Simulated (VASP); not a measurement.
# FeIF in VASP: settings compared

FeIF is run at these levels: PBE, PBEsol, LDA; tasks: relaxation of cell and atoms, single point.

Everything below comes from runs of VASP 6.6.1. Logs are shortened: lines on timing, memory, paths and dates and some standing lists are left out, and cuts for length are marked.

## 1. The cell of the first run

The cell holds a slab with vacuum, 3 atoms: a = 2.943 Å, b = 2.943 Å, c = 18.000 Å, α = 90.00°, β = 90.00°, γ = 120.00°.

## 2. Relaxation of cell and atoms, PBE

INCAR

```
  PREC = Accurate
  ENCUT = 700
  EDIFF = 1E-7
  ISMEAR = -1
  SIGMA = 0.02
  LREAL = False
  LASPH = True
  NELM = 120
  ALGO = Normal
  ISIF = 3
  LWAVE = False
  LCHARG = False
  LDIPOL = True
  IDIPOL = 3
  DIPOL = 0.5 0.5 0.500
  GGA = PE
  IBRION = 2
  NSW = 80
  EDIFFG = -0.005
  GGA_COMPAT = False
  NELMIN = 4
  NELMDL = -8
  LATTICE_CONSTRAINTS = .TRUE. .TRUE. .FALSE.
```

KPOINTS

```
Automatic mesh
0
Gamma
  12 12 1
```

POSCAR

```
FeIF
1.0
    2.9432415100      0.0000000000      0.0000000000
   -1.4716207550      2.5489219171      0.0000000000
    0.0000000000      0.0000000000     18.0000000000
Fe F I
1 1 1
Direct
    0.3333333333      0.6666666667      0.5000000000
    0.6666666667      0.3333333333      0.5798254478
    0.6666666667      0.3333333333      0.4201745522
```

Potentials or basis: VASP PAW PBE potentials, release 64 (Fe, F, I).

Launch:

```console
$ cat potpaw_PBE.64/Fe/POTCAR potpaw_PBE.64/F/POTCAR potpaw_PBE.64/I/POTCAR > POTCAR
$ mpirun -np 1 vasp_std > vasp.out
```

OUTCAR:

```text
PREC = Accurate
   ENCUT = 700
   EDIFF = 1E-7
   ISMEAR = -1
   LREAL = False
   LASPH = True
   NELM = 120
   ISIF = 3
   GGA = PE
   IBRION = 2
   NSW = 80
   EDIFFG = -0.005
   NELMIN = 4
   NELMDL = -8

 ion  position               nearest neighbor table
   1  0.333  0.667  0.500-   2 2.23   3 2.23   2 2.23   3 2.23   2 2.23   3 2.23
   2  0.667  0.333  0.580-   1 2.23   1 2.23   1 2.23
   3  0.667  0.333  0.420-   1 2.23   1 2.23   1 2.23

  LATTYP: Found a hexagonal cell.
 ALAT       =     2.9432415100
 C/A-ratio  =     6.1157060808

  Lattice vectors:

 A1 = (   2.9432415100,   0.0000000000,   0.0000000000)
 A2 = (  -1.4716207550,   2.5489219171,   0.0000000000)
 A3 = (   0.0000000000,   0.0000000000,  18.0000000000)

Analysis of symmetry for initial positions (statically):
=====================================================================
 Subroutine PRICEL returns:
 Original cell was already a primitive cell.

 Routine SETGRP: Setting up the symmetry group for a
 hexagonal supercell.

 Subroutine GETGRP returns: Found  6 space group operations
 (whereof  6 operations were pure point group operations)
 out of a pool of 24 trial point group operations.

The static configuration has the point symmetry C_3v.

Analysis of symmetry for dynamics (positions and initial velocities):
=====================================================================
 Subroutine PRICEL returns:
 Original cell was already a primitive cell.

 Routine SETGRP: Setting up the symmetry group for a
 hexagonal supercell.

 Subroutine GETGRP returns: Found  6 space group operations
 (whereof  6 operations were pure point group operations)
 out of a pool of 24 trial point group operations.

The dynamic configuration has the point symmetry C_3v.

 Subroutine INISYM returns: Found  6 space group operations
 (whereof  6 operations are pure point group operations),
 and found     1 'primitive' translations

----------------------------------------------------------------------------------------

                                     Primitive cell

  volume of cell :     135.0377

  direct lattice vectors                    reciprocal lattice vectors
     2.943241510  0.000000000  0.000000000     0.339761449  0.196161364  0.000000000
    -1.471620755  2.548921917  0.000000000     0.000000000  0.392322728  0.000000000
     0.000000000  0.000000000 18.000000000     0.000000000  0.000000000  0.055555556

  length of vectors
     2.943241510  2.943241510 18.000000000     0.392322728  0.392322728  0.055555556

  position of ions in fractional coordinates (direct lattice)
     0.333333333  0.666666667  0.500000000
     0.666666667  0.333333333  0.579825448
     0.666666667  0.333333333  0.420174552

  ion indices of the primitive-cell ions
   primitive index   ion index
                 1           1
                 2           2
                 3           3

----------------------------------------------------------------------------------------

 KPOINTS: Automatic mesh

Automatic generation of k-mesh.
 Grid dimensions read from file:
 generate k-points for:   12   12    1

 Generating k-lattice:

  Cartesian coordinates                     Fractional coordinates (reciprocal lattice)
     0.028313454  0.016346780  0.000000000     0.083333333  0.000000000  0.000000000
     0.000000000  0.032693561  0.000000000     0.000000000  0.083333333  0.000000000
     0.000000000  0.000000000  0.055555556     0.000000000  0.000000000  1.000000000

  Length of vectors
     0.032693561  0.032693561  0.055555556

  Shift w.r.t. Gamma in fractional coordinates (k-lattice)
     0.000000000  0.000000000  0.000000000

 Subroutine IBZKPT returns following result:
[... 34 lines left out ...]
   PREC   = accura    normal or accurate (medium, high low for compatibility)
   ISTART =      0    job   : 0-new  1-cont  2-samecut
   ICHARG =      2    charge: 1-file 2-atom 10-const
   ISPIN  =      1    spin polarized calculation?
   LNONCOLLINEAR =      F non collinear calculations
   LSORBIT =      F    spin-orbit coupling
[... 44 lines left out ...]

  FORCE on cell =-STRESS in cart. coord.  units (eV):
  Direction    XX          YY          ZZ          XY          YZ          ZX
  --------------------------------------------------------------------------------------
  -------------------------------------------------------------------------------------
  Total       13.9198814     13.9198814      5.3800678      0.0000000      0.0000000      0.0000000
  in kB      165.1547921    165.1547921     63.8327266      0.0000000      0.0000000      0.0000000
  external PRESSURE =     131.3807703 kB  Pullay stress =       0.0000000 kB
[... 55 lines left out ...]
  FREE ENERGIE OF THE ION-ELECTRON SYSTEM (eV)
  ---------------------------------------------------
  free  energy   TOTEN  =       -11.1031589867 eV

  energy  without entropy=      -11.0736290616  energy(sigma->0) =      -11.08839402

 dipolmoment           0.000000      0.000000     -0.003092 electrons x Angstroem

--------------------------------------- Ionic step        3  -------------------------------------------

 number of electron      22.0000002 magnetization

------------------------ aborting loop because EDIFF is reached ----------------------------------------
[... 26 lines left out ...]
  FREE ENERGIE OF THE ION-ELECTRON SYSTEM (eV)
  ---------------------------------------------------
  free  energy   TOTEN  =       -11.4763303953 eV

  energy  without entropy=      -11.4564448846  energy(sigma->0) =      -11.46638764

[... ionic steps 4 to 17 ...]

--------------------------------------- Ionic step       18  -------------------------------------------

 number of electron      21.9999996 magnetization

------------------------ aborting loop because EDIFF is reached ----------------------------------------
[... 69 lines left out ...]
--------------------------------------- Ionic step       20  -------------------------------------------

 number of electron      21.9999996 magnetization

 dipolmoment           0.000000      0.000000      0.237747 electrons x Angstroem

 Free energy of the ion-electron system (eV)
  ---------------------------------------------------
  ext. energy  EPLUGINS =         0.00000000
  ---------------------------------------------------
  free energy    TOTEN  =       -11.85894096 eV

  energy without entropy =      -11.85893717  energy(sigma->0) =      -11.85893906

 E-fermi :  -2.5144     XC(G=0):  -3.4327

 val. band max:       -2.7450740504   @ k =   0.4167   0.1667   0.0000
 cond. band min:      -2.3187043117   @ k =   0.3333  -0.0000   0.0000
 fundamental gap:      0.4263697387
 Fermi energy:        -2.5144086507

 k-point     1 :       0.0000    0.0000    0.0000
  band No.  band energies     occupation
      1     -24.3730      2.00000
      2     -18.1302      2.00000
      3      -8.6965      2.00000
      4      -6.2193      2.00000
      5      -6.2193      2.00000
      6      -5.3120      2.00000
      7      -5.3120      2.00000
      8      -4.9859      2.00000
      9      -3.2724      2.00000
     10      -3.0001      2.00000
     11      -3.0001      2.00000
     12      -1.3199      0.00000
     13      -1.3199      0.00000
     14       0.0873      0.00000
[... 313 lines left out ...]
      4      -8.8031      2.00000
      5      -7.4105      2.00000
      6      -6.4434      2.00000
      7      -6.1647      2.00000
      8      -4.8630      2.00000
      9      -3.4772      2.00000
     10      -3.3015      2.00000
     11      -2.7515      1.99999
     12      -2.1444      0.00000
     13      -1.8091      0.00000
     14       1.9518      0.00000
     15       2.0849      0.00000

------------------------ aborting loop because EDIFF is reached ----------------------------------------

 vacuum level on the upper side and lower side of the slab       (xc-potential included)         1.950        -1.966

  FORCE on cell =-STRESS in cart. coord.  units (eV):
  Direction    XX          YY          ZZ          XY          YZ          ZX
  --------------------------------------------------------------------------------------
  -------------------------------------------------------------------------------------
  Total        0.0030894      0.0030894     -0.0178254      0.0000000      0.0000000      0.0000000
  in kB        0.0256741      0.0256741     -0.1481368      0.0000000      0.0000000      0.0000000
  external PRESSURE =      -0.0322628 kB  Pullay stress =       0.0000000 kB
[... 18 lines left out ...]
  FREE ENERGIE OF THE ION-ELECTRON SYSTEM (eV)
  ---------------------------------------------------
  free  energy   TOTEN  =       -11.8589409555 eV

  energy  without entropy=      -11.8589371680  energy(sigma->0) =      -11.85893906

 reached required accuracy - stopping structural energy minimisation

 vacuum level on the upper side and lower side of the slab         4.970         0.954
```

Run time: 19 min. Hardware: 1 thread of AMD EPYC 9R45 (Zen 5), shared host; peak memory 0.39 GiB.

Results:

```yaml
Free_energy: -11.8589 eV
Relaxed_cell: a = 3.517 Å, b = 3.517 Å, c = 18.000 Å, α = 90.00°, β = 90.00°, γ = 120.00°
Space_group_after_relaxing_to_0.1_Å: P3m1 (No. 156)
Energy_gained_by_relaxing: 788.7 meV/atom
Ionic_steps: 20
Band_gap_on_the_k_mesh: 0.43 eV (least direct gap 0.50 eV)
```

Step by step:
| step | energy change (eV) | largest force (eV/Å) | pressure (GPa) | volume (Å³) |
| --- | --- | --- | --- | --- |
| 1 | 0.0000 | 5.4201 | 13.14 | 135.04 |
| 2 | -1.6103 | 1.5172 | -2.90 | 202.26 |
| 3 | -1.9835 | 1.0158 | -0.43 | 171.93 |
| 4 | -1.9858 | 1.0257 | -0.83 | 174.87 |
| 5 | -1.9863 | 1.0231 | -0.72 | 174.02 |
| 6 | -2.0556 | 0.7600 | -0.44 | 175.77 |
| 7 | -2.1189 | 0.7329 | 0.16 | 179.08 |
| 8 | -2.2079 | 1.2071 | 0.07 | 184.91 |
| 9 | -2.3154 | 0.8495 | -0.02 | 197.99 |
| 10 | -2.3187 | 0.8889 | -0.05 | 194.97 |
| 11 | -2.3401 | 0.7465 | 0.33 | 196.05 |
| 12 | -2.3498 | 0.4552 | 0.17 | 195.68 |
| 13 | -2.3637 | 0.1670 | 0.02 | 194.20 |
| 14 | -2.3659 | 0.0551 | -0.08 | 193.09 |
| 15 | -2.3660 | 0.0290 | -0.07 | 193.25 |
| 16 | -2.3660 | 0.0218 | 0.03 | 192.57 |
| 17 | -2.3661 | 0.0087 | -0.03 | 192.96 |
| 18 | -2.3661 | 0.0055 | -0.01 | 192.82 |
| 19 | -2.3661 | 0.0060 | -0.01 | 192.81 |
| 20 | -2.3661 | 0.0013 | 0.00 | 192.79 |

Final structure:
```xyz
3
Lattice="3.5168 0.0000 0.0000 -1.7584 3.0456 0.0000 0.0000 0.0000 18.0000" Properties=species:S:1:pos:R:3 pbc="T T T"
Fe    0.0000    2.0304    9.0383
F     1.7584    1.0152   10.2825
I     1.7584    1.0152    7.6793
```

Caveat: the volume moved by over 15 % at a fixed basis, so the end points are rough; the relaxation moved the vacuum too, so the length across it says nothing of the material; spin-orbit coupling is left out, which moves the levels of the heavy elements; the run has no spin polarisation. Spin polarisation is off, so any magnetic state and its effect on volume and gap are missing.

[end of part 1 of 2]
